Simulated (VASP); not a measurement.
# Sr2AlO (P6/mmm) in VASP: a series of runs, part 2 of 2

VASP 6.6.1.

## Step 4: Relaxation of cell and atoms, PBE

Input file INCAR:

```
SYSTEM = Sr2AlO
ALGO = Normal ; EDIFF = 1E-6
EDIFFG = -0.04 ; ENCUT = 600
GGA = PE ; IBRION = 2
ISIF = 3 ; ISMEAR = 0
LASPH = .True. ; LCHARG = .False.
LREAL = .False. ; LWAVE = .False.
NELM = 80 ; NSW = 90
PREC = Accurate ; SIGMA = 0.1
```

Input file KPOINTS:

```
k-points
0
Gamma
  6 6 2
  0 0 0
```

Input file POSCAR:

```
Sr2AlO
1.0
    4.8058890400      0.0000000000      0.0000000000
   -2.4029445200      4.1620220000      0.0000000000
    0.0000000000      0.0000000000      8.4784316900
Sr Al O
4 2 2
Direct
    0.3333333300      0.6666666700      0.0000000000
    0.6666666700      0.3333333300      0.0000000000
    0.0000000000      0.0000000000      0.5000000000
    0.0000000000      0.0000000000      0.0000000000
    0.3333333300      0.6666666700      0.5000000000
    0.6666666700      0.3333333300      0.5000000000
    0.0000000000      0.0000000000      0.2378905300
    0.0000000000      0.0000000000      0.7621094700
```

Potentials or basis: VASP PAW PBE potentials, release 64 (Sr_sv, Al, O).

On the command line:

```console
cat potpaw_PBE.64/Sr_sv/POTCAR potpaw_PBE.64/Al/POTCAR potpaw_PBE.64/O/POTCAR > POTCAR
mpirun -np 1 vasp_std > vasp.out
```

OUTCAR:

```text
SYSTEM = Sr2AlO
   EDIFF = 1E-6
   EDIFFG = -0.04
   ENCUT = 600
   GGA = PE
   IBRION = 2
   ISIF = 3
   ISMEAR = 0
   LASPH = .True.
   LREAL = .False.
   NELM = 80
   NSW = 90
   PREC = Accurate

 ion  position               nearest neighbor table
   1  0.333  0.667  0.000-   4 2.77   2 2.77   2 2.77   4 2.77   4 2.77   2 2.77   7 3.43   8 3.43
                             8 3.43   7 3.43   8 3.43   7 3.43   5 4.24   5 4.24   3 5.07   3 5.07
   2  0.667  0.333  0.000-   1 2.77   4 2.77   1 2.77   4 2.77   4 2.77   1 2.77   7 3.43   8 3.43
                             7 3.43   8 3.43   7 3.43   8 3.43   6 4.24   6 4.24   3 5.07   3 5.07
   3  0.000  0.000  0.500-   7 2.22   8 2.22   5 2.77   6 2.77   6 2.77   5 2.77   6 2.77   5 2.77
                             4 4.24   4 4.24   2 5.07   2 5.07   1 5.07   1 5.07   2 5.07   1 5.07
   4  0.000  0.000  0.000-   7 2.02   8 2.02   1 2.77   2 2.77   2 2.77   1 2.77   2 2.77   1 2.77
                             3 4.24   3 4.24
   5  0.333  0.667  0.500-   3 2.77   6 2.77   6 2.77   3 2.77   3 2.77   6 2.77   1 4.24   1 4.24

   6  0.667  0.333  0.500-   5 2.77   3 2.77   5 2.77   3 2.77   3 2.77   5 2.77   2 4.24   2 4.24

   7  0.000  0.000  0.238-   4 2.02   3 2.22   1 3.43   2 3.43   2 3.43   1 3.43   2 3.43   1 3.43

   8  0.000  0.000  0.762-   4 2.02   3 2.22   1 3.43   2 3.43   2 3.43   1 3.43   2 3.43   1 3.43

  LATTYP: Found a hexagonal cell.
 ALAT       =     4.8058890400
 C/A-ratio  =     1.7641754979

  Lattice vectors:

 A1 = (   4.8058890400,   0.0000000000,   0.0000000000)
 A2 = (  -2.4029445200,   4.1620220000,   0.0000000000)
 A3 = (   0.0000000000,   0.0000000000,   8.4784316900)

Analysis of symmetry for initial positions (statically):
[... 182 lines left out ...]
 fundamental gap:      0.0783883954
 Fermi energy:         4.1704896186

 k-point     1 :       0.0000    0.0000    0.0000
  band No.  band energies     occupation
      1     -33.2454      2.00000
      2     -32.2114      2.00000
      3     -30.2432      2.00000
      4     -29.5227      2.00000
      5     -16.2381      2.00000
      6     -16.2381      2.00000
[... 626 lines left out ...]
  FREE ENERGIE OF THE ION-ELECTRON SYSTEM (eV)
  ---------------------------------------------------
  free  energy   TOTEN  =       -23.0246952225 eV

  energy  without entropy=      -22.9930014606  energy(sigma->0) =      -23.00884834

[... ionic steps 4 to 7 ...]

--------------------------------------- Ionic step        8  -------------------------------------------

 number of electron      57.9999983 magnetization

------------------------ aborting loop because EDIFF is reached ----------------------------------------
[... 79 lines left out ...]
--------------------------------------- Ionic step       10  -------------------------------------------

 number of electron      57.9999981 magnetization

 Free energy of the ion-electron system (eV)
  ---------------------------------------------------
  ext. energy  EPLUGINS =         0.00000000
  ---------------------------------------------------
  free energy    TOTEN  =       -23.81742715 eV

  energy without entropy =      -23.76093029  energy(sigma->0) =      -23.78917872

 E-fermi :   1.0571     XC(G=0):  -7.3417

 val. band max:        1.0446833081   @ k =   0.3333   0.0000   0.0000
 cond. band min:       1.1026835841   @ k =   0.1667   0.0000   0.5000
 fundamental gap:      0.0580002761
 Fermi energy:         1.0571201088

 k-point     1 :       0.0000    0.0000    0.0000
  band No.  band energies     occupation
      1     -35.8366      2.00000
      2     -35.7781      2.00000
      3     -32.9407      2.00000
      4     -32.8881      2.00000
      5     -17.9851      2.00000
      6     -17.9851      2.00000
[... 542 lines left out ...]
  FREE ENERGIE OF THE ION-ELECTRON SYSTEM (eV)
  ---------------------------------------------------
  free  energy   TOTEN  =       -23.8174271491 eV

  energy  without entropy=      -23.7609302868  energy(sigma->0) =      -23.78917872

 reached required accuracy - stopping structural energy minimisation
```

Wall time 9.2 min (1 thread of Intel Xeon 6975P-C (Granite Rapids), shared host); peak memory 0.39 GiB.

What came out:

* Free energy: -23.8174 eV
* Relaxed volume: 38.10 Å³/atom
* Relaxed cell: a = 6.270 Å, b = 6.270 Å, c = 8.954 Å, α = 90.00°, β = 90.00°, γ = 120.00°
* Space group after relaxing (to 0.1 Å): P6/mmm (No. 191)
* Energy gained by relaxing: 1005.8 meV/atom
* Ionic steps: 10
* Pressure after relaxing: 0.1 GPa
* Largest force after relaxing: 0.035 eV/Å
* Band gap on the k mesh: zero (bands 29 and 30 overlap by 0.34 eV)

Forces in eV/Å, atoms in the order of the input:
```
Sr   0.000  0.000  0.000
Sr   0.000  0.000  0.000
Sr   0.000  0.000  0.000
Sr   0.000  0.000  0.000
Al   0.000  0.000  0.000
Al   0.000  0.000  0.000
O    0.000  0.000  0.035
O    0.000  0.000 -0.035
```

Step by step:
| step | energy change (eV) | largest force (eV/Å) | pressure (GPa) | volume (Å³) |
| --- | --- | --- | --- | --- |
| 1 | 0.0000 | 2.2379 | 27.12 | 169.59 |
| 2 | -7.1744 | 0.8242 | 0.92 | 273.41 |
| 3 | -7.2535 | 0.8681 | 0.01 | 285.77 |
| 4 | -7.2102 | 0.9065 | -1.52 | 311.59 |
| 5 | -7.2664 | 0.8938 | -0.68 | 296.81 |
| 6 | -8.0213 | 0.4367 | 0.11 | 300.92 |
| 7 | -8.0392 | 0.2916 | 0.27 | 301.36 |
| 8 | -8.0393 | 0.2692 | 0.31 | 301.42 |
| 9 | -8.0462 | 0.0489 | 0.04 | 304.96 |
| 10 | -8.0462 | 0.0351 | 0.06 | 304.81 |

Final structure:
```
Sr Al O
1.0
     6.26955    0.00000    0.00000
    -3.13478    5.42959    0.00000
     0.00000    0.00000    8.95407
Sr Al O
4 2 2
Direct
  0.33333 0.66667 0.00000
  0.66667 0.33333 0.00000
  0.00000 0.00000 0.50000
  0.00000 0.00000 0.00000
  0.33333 0.66667 0.50000
  0.66667 0.33333 0.50000
  0.00000 0.00000 0.24669
  0.00000 0.00000 0.75331
```

Caveat: the k points lie up to 0.35 Å⁻¹ apart in the final cell; the volume moved by over 15 % at a fixed basis, so the end points are rough.

## Step 5: Overview

| task | cell | cutoff (eV) | gap on the mesh (eV) | pressure (GPa) | largest force (eV/Å) |
| --- | --- | --- | --- | --- | --- |
| single point | a = 4.806, b = 4.806, c = 8.478 Å, angles 90.0, 90.0, 120.0°, 8 atoms, atomic positions A | 520 | none | 27.2 | 2.24 |
| single point | a = 6.583, b = 6.583, c = 8.866 Å, angles 90.0, 90.0, 120.0°, 8 atoms, atomic positions B | 520 | none | 0.2 | 0.02 |
| relaxation of cell and atoms | relaxed from a = 4.806, b = 4.806, c = 8.478 Å, angles 90.0, 90.0, 120.0°, 8 atoms, atomic positions A | 600 | none | 0.1 | 0.04 |

Alike in all rows: level PBE; potentials or basis VASP PAW PBE potentials, release 64 (Sr_sv, Al, O); no spin polarisation; k mesh 6 × 6 × 2; smearing gaussian 0.1 eV.

Caveats: some runs use coarse meshes; forces of over 1 eV/Å act on the atoms, so gaps and moduli don't describe the material at rest (at least some runs); the volume moved by over 15 % at a fixed basis, so the end points are rough (at least some runs).

Total energies depend on the potentials used, so only differences within one code and one set of settings carry meaning.

The gap in the log of VASP goes by the Fermi energy; the results here count the filled bands.